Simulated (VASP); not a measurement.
# W (I4/mmm) in VASP: single point with LDA

Aim: the single point of W with LDA.

Program: VASP 6.6.1. These are calculated values, not measurements. Logs are shortened: lines on timing, memory, paths and dates and some standing lists are left out, and cuts for length are marked.

## Step 1: The cell of the first run

The structure is tetragonal, space group I4/mmm (No. 139). Conventional cell: a = 2.809 Å, b = 2.809 Å, c = 3.824 Å, α = 90.00°, β = 90.00°, γ = 90.00°. Within 3.6 Å of W (site symmetry 4/mmm) lie 12 W at 2.76 to 2.81 Å.

## Step 2: Single point, LDA

Input file INCAR:

```
SYSTEM = W
PREC = Accurate ; ENCUT = 500
EDIFF = 1E-6 ; ISMEAR = 1
SIGMA = 0.15 ; LREAL = .False.
LASPH = .True. ; NELM = 120
ALGO = Normal ; ISIF = 2
LWAVE = .False. ; LCHARG = .True.
GGA = CA ; LELF = .True.
LVHAR = .True. ; NBANDS = 13
GGA_COMPAT = .False.
```

Input file KPOINTS:

```
Automatic mesh
0
Gamma
  20 20 20
  0 0 0
```

Input file POSCAR:

```
W
1.0
    0.0000000000      1.9864787842      1.9119858298
    1.9864787842      0.0000000000      1.9119858298
    1.9864787842      1.9864787842      0.0000000000
W
1
Direct
    0.0000000000      0.0000000000      0.0000000000
```

Potentials or basis: VASP PAW LDA potentials, release 64 (W_sv).

The run is started by

```bash
> cat potpaw_LDA.64/W_sv/POTCAR > POTCAR
> mpirun -np 1 vasp_std > vasp.out
```

OUTCAR:

```text
SYSTEM = W
   PREC = Accurate
   ENCUT = 500
   EDIFF = 1E-6
   ISMEAR = 1
   LREAL = .False.
   LASPH = .True.
   NELM = 120
   ISIF = 2
   GGA = CA

 ion  position               nearest neighbor table
   1  0.000  0.000  0.000-

  LATTYP: Found a body centered tetragonal cell.
 ALAT       =     2.8093052380
 C/A-ratio  =     1.3611805538

  Lattice vectors:

 A1 = (   0.0000000000,  -1.9864787842,  -1.9119858298)
 A2 = (   0.0000000000,   1.9864787842,  -1.9119858298)
 A3 = (   1.9864787842,   0.0000000000,   1.9119858298)

Analysis of symmetry for initial positions (statically):
=====================================================================
 Subroutine PRICEL returns:
 Original cell was already a primitive cell.

 Routine SETGRP: Setting up the symmetry group for a
 body centered tetragonal supercell.

 Subroutine GETGRP returns: Found 16 space group operations
 (whereof 16 operations were pure point group operations)
 out of a pool of 16 trial point group operations.

The static configuration has the point symmetry D_4h.

Analysis of symmetry for dynamics (positions and initial velocities):
=====================================================================
 Subroutine PRICEL returns:
 Original cell was already a primitive cell.

 Routine SETGRP: Setting up the symmetry group for a
 body centered tetragonal supercell.

 Subroutine GETGRP returns: Found 16 space group operations
 (whereof 16 operations were pure point group operations)
 out of a pool of 16 trial point group operations.

The dynamic configuration has the point symmetry D_4h.

 Subroutine INISYM returns: Found 16 space group operations
 (whereof 16 operations are pure point group operations),
 and found     1 'primitive' translations

----------------------------------------------------------------------------------------

                                     Primitive cell

  volume of cell :      15.0898

  direct lattice vectors                    reciprocal lattice vectors
     0.000000000  1.986478784  1.911985830    -0.251701656  0.251701656  0.261508214
     1.986478784  0.000000000  1.911985830     0.251701656 -0.251701656  0.261508214
     1.986478784  1.986478784  0.000000000     0.251701656  0.251701656 -0.261508214

  length of vectors
     2.757133978  2.757133978  2.809305238     0.441694457  0.441694457  0.441694457

  position of ions in fractional coordinates (direct lattice)
     0.000000000  0.000000000  0.000000000

  ion indices of the primitive-cell ions
   primitive index   ion index
                 1           1

----------------------------------------------------------------------------------------

 KPOINTS: Automatic mesh

Automatic generation of k-mesh.
 Grid dimensions read from file:
 generate k-points for:   20   20   20

 Generating k-lattice:

  Cartesian coordinates                     Fractional coordinates (reciprocal lattice)
    -0.012585083  0.012585083  0.013075411     0.050000000 -0.000000000  0.000000000
     0.012585083 -0.012585083  0.013075411    -0.000000000  0.050000000  0.000000000
     0.012585083  0.012585083 -0.013075411     0.000000000  0.000000000  0.050000000

  Length of vectors
     0.022084723  0.022084723  0.022084723

  Shift w.r.t. Gamma in fractional coordinates (k-lattice)
     0.000000000  0.000000000  0.000000000

 Subroutine IBZKPT returns following result:
 ===========================================

 Found    641 irreducible k-points:

 Following reciprocal coordinates:
            Coordinates               Weight
  0.000000  0.000000  0.000000      1.000000
  0.050000  0.000000  0.000000      8.000000
  0.100000 -0.000000  0.000000      8.000000
  0.150000  0.000000  0.000000      8.000000
  0.200000 -0.000000  0.000000      8.000000
  0.250000  0.000000  0.000000      8.000000
[... 16 lines left out ...]
 -0.400000  0.050000  0.000000      8.000000
 -0.350000  0.050000  0.000000      8.000000
 [... further k-points ...]
   k-points           NKPTS =    641   k-points in BZ     NKDIM =    641   number of bands    NBANDS=     13
   number of dos      NEDOS =    301   number of ions     NIONS =      1
   total plane-waves  NPLWV =   8000
   dimension x,y,z NGX =    20 NGY =   20 NGZ =   20
   dimension x,y,z NGXF=    40 NGYF=   40 NGZF=   40
   ions per type =               1
   NGX,Y,Z   is equivalent  to a cutoff of  12.06, 12.06, 11.84 a.u.
   NGXF,Y,Z  is equivalent  to a cutoff of  24.12, 24.12, 23.67 a.u.
 SYSTEM =  W
   PREC   = accura    normal or accurate (medium, high low for compatibility)
   ISTART =      0    job   : 0-new  1-cont  2-samecut
   ICHARG =      2    charge: 1-file 2-atom 10-const
   ISPIN  =      1    spin polarized calculation?
   LNONCOLLINEAR =      F non collinear calculations
   LSORBIT =      F    spin-orbit coupling
   LASPH  =      T    aspherical Exc in radial PAW
   ENCUT  =  500.0 eV  36.75 Ry    6.06 a.u.   5.03  5.03  5.12*2*pi/ulx,y,z
   NELM   =    120;   NELMIN=  2; NELMDL= -5     # of ELM steps
   EDIFF  = 0.1E-05   stopping-criterion for ELM
   LREAL  =      F    real-space projection
   EDIFFG = 0.1E-04   stopping-criterion for IOM
   NSW    =      0    number of steps for IOM
   IBRION =     -1    ionic relax: 0-MD 1-quasi-New 2-CG
   NFREE  =      0    steps in history (QN), initial steepest desc. (CG)
   ISIF   =      2    stress and relaxation
   ISYM   =      2    0-nonsym 1-usesym 2-fastsym
   POTIM  = 0.5000    time-step for ionic-motion
   TEBEG  =    0.0;   TEEND  =   0.0 temperature during run
   PSTRESS=    0.0 pullay stress
   NELECT =      14.0000    total number of electrons
   NUPDOWN=      -1.0000    fix difference up-down
   EMIN   =  10.00;   EMAX   =-10.00  energy-range for DOS
   EFERMI =   0.00;   METHOD = LEGACY
   ISMEAR =     1;   SIGMA  =   0.15  broadening in eV -4-tet -1-fermi 0-gaus
   EFERMI_NEDOS =   21; number of points for ismear=-14 and -15
   IALGO  =     38    algorithm
   IMIX   =      4    mixing-type and parameters
     AMIX     =   0.40;   BMIX     =  1.00
     AMIX_MAG =   1.60;   BMIX_MAG =  1.00
  volume/ion in A,a.u.               =      15.09       101.83
  Fermi-wavevector in a.u.,A,eV,Ry     =   1.596700  3.017326 34.687387  2.549451
  Thomas-Fermi vector in A             =   2.694422
   LORBIT       =      0    0 simple, 1 ext, 2 COOP (PROOUT), +10 PAW based schemes
   GGA     = CA    functional components
   LHFCALC =     F    Hartree Fock is set to
   AEXX    =    0.0000 exact exchange contribution
   IVDW    =     0    specifies the selected vdW correction
   LEPSILON=     F    determine dielectric tensor
   LRPA    =     F    only Hartree local field effects (RPA)
 non-spin polarized calculation
 Methfessel and Paxton  Order N= 1 SIGMA  =   0.15
  energy-cutoff  :      500.00
  volume of cell :       15.09
 maximum number of plane-waves:       394
   NGX =  9   NGY =  9   NGZ = 11

 number of electron      13.9999996 magnetization

 Free energy of the ion-electron system (eV)
  ---------------------------------------------------
  ext. energy  EPLUGINS =         0.00000000
  ---------------------------------------------------
  free energy    TOTEN  =       -13.59695639 eV

  energy without entropy =      -13.59662075  energy(sigma->0) =      -13.59684451

 E-fermi :  11.6126     XC(G=0): -14.0954

 val. band max:       11.6090198428   @ k =   0.2500   0.0500   0.0000
 cond. band min:      11.6188012947   @ k =  -0.2000   0.0500   0.0000
 fundamental gap:      0.0097814519
 Fermi energy:        11.6125806263

 k-point     1 :       0.0000    0.0000    0.0000
  band No.  band energies     occupation
      1     -61.5224      2.00000
      2     -25.2798      2.00000
      3     -25.2798      2.00000
      4     -25.2489      2.00000
      5       2.2340      2.00000
      6      10.6939      2.00000
      7      10.6939      2.00000
      8      11.2262      2.00164
      9      13.9257     -0.00000
     10      14.7260      0.00000
     11      24.5449      0.00000
     12      29.6395      0.00000
     13      29.6395      0.00000

 k-point     2 :       0.0500    0.0000    0.0000
  band No.  band energies     occupation
      1     -61.5185      2.00000
      2     -25.3142      2.00000
      3     -25.2859      2.00000
      4     -25.2599      2.00000
      5       2.3573      2.00000
      6      10.6493      2.00000
      7      10.7512      2.00000
      8      11.2320      2.00196
      9      13.8785     -0.00000
     10      14.6590      0.00000
     11      24.7941      0.00000
     12      29.3693      0.00000
     13      29.8653      0.00000

 k-point     3 :       0.1000   -0.0000    0.0000
  band No.  band energies     occupation
      1     -61.5072      2.00000
      2     -25.4298      2.00000
      3     -25.3037      2.00000
      4     -25.2746      2.00000
      5       2.7145      2.00000
      6      10.4671      2.00000
      7      10.9013      2.00000
      8      11.3191      2.01835
      9      13.7734     -0.00000
     10      14.4913     -0.00000
     11      25.4761      0.00000
     12      28.5100      0.00000
     13      30.5239      0.00000
[... 305 lines left out ...]
 k-point    23 :      -0.4000    0.0500    0.0000
  band No.  band energies     occupation
      1     -61.3715      2.00000
      2     -26.7011      2.00000
      3     -25.5037      2.00000
      4     -25.4526      2.00000
      5       5.6255      2.00000
      6      10.4710      2.00000
      7      10.7980      2.00000
      8      11.8176     -0.06583
      9      16.4458      0.00000
     10      16.9800      0.00000
     11      23.3593      0.00000
     12      25.6524      0.00000
     13      31.9145      0.00000

 k-point    24 :      -0.3500    0.0500    0.0000
  band No.  band energies     occupation
      1     -61.3875      2.00000
      2     -26.5584      2.00000
      3     -25.4745      2.00000
      4     -25.4418      2.00000
      5       5.5626      2.00000
      6      10.6362      2.00000
      7      10.7820      2.00000
      8      11.1898      2.00050
      9      15.6160      0.00000
     10      16.4613      0.00000
     11      23.7665      0.00000
     12      27.1678      0.00000
     13      32.9753      0.00000

 [... further k-points ...]

------------------------ aborting loop because EDIFF is reached ----------------------------------------

  FORCE on cell =-STRESS in cart. coord.  units (eV):
  Direction    XX          YY          ZZ          XY          YZ          ZX
  --------------------------------------------------------------------------------------
  -------------------------------------------------------------------------------------
  Total        1.7778802      1.7778802      0.5951204      0.0000000     -0.0000000      0.0000000
  in kB      188.7689433    188.7689433     63.1877488      0.0000000     -0.0000000      0.0000000
  external PRESSURE =     146.9085451 kB  Pullay stress =       0.0000000 kB

 VOLUME and BASIS-vectors are now :
 -----------------------------------------------------------------------------
  energy-cutoff  :      500.00
  volume of cell :       15.09
      direct lattice vectors                 reciprocal lattice vectors
     0.000000000  1.986478784  1.911985830    -0.251701656  0.251701656  0.261508214
     1.986478784  0.000000000  1.911985830     0.251701656 -0.251701656  0.261508214
     1.986478784  1.986478784  0.000000000     0.251701656  0.251701656 -0.261508214

 POSITION                                       TOTAL-FORCE (eV/Angst)
 -----------------------------------------------------------------------------------
      0.00000      0.00000      0.00000        -0.000000      0.000000      0.000000
 -----------------------------------------------------------------------------------
    total drift:                                0.000000     -0.000000     -0.000000

  FREE ENERGIE OF THE ION-ELECTRON SYSTEM (eV)
  ---------------------------------------------------
  free  energy   TOTEN  =       -13.5969563871 eV

  energy  without entropy=      -13.5966207545  energy(sigma->0) =      -13.59684451
```

It took 1.7 min on 1 thread of Intel Xeon (Emerald Rapids), shared host; peak memory 0.21 GiB.

Results:

```yaml
Free_energy: -13.5970 eV
Pressure: 14.7 GPa
Band_gap_on_the_k_mesh: zero (bands 7 and 8 overlap by 4.83 eV)
```

Stress tensor (GPa, compression positive):
```
18.88  0.00  0.00
 0.00 18.88  0.00
 0.00  0.00  6.32
```

Caveat: the stress differs along the axes, from 6 to 19 GPa; spin-orbit coupling is left out, which moves the levels of the heavy elements.
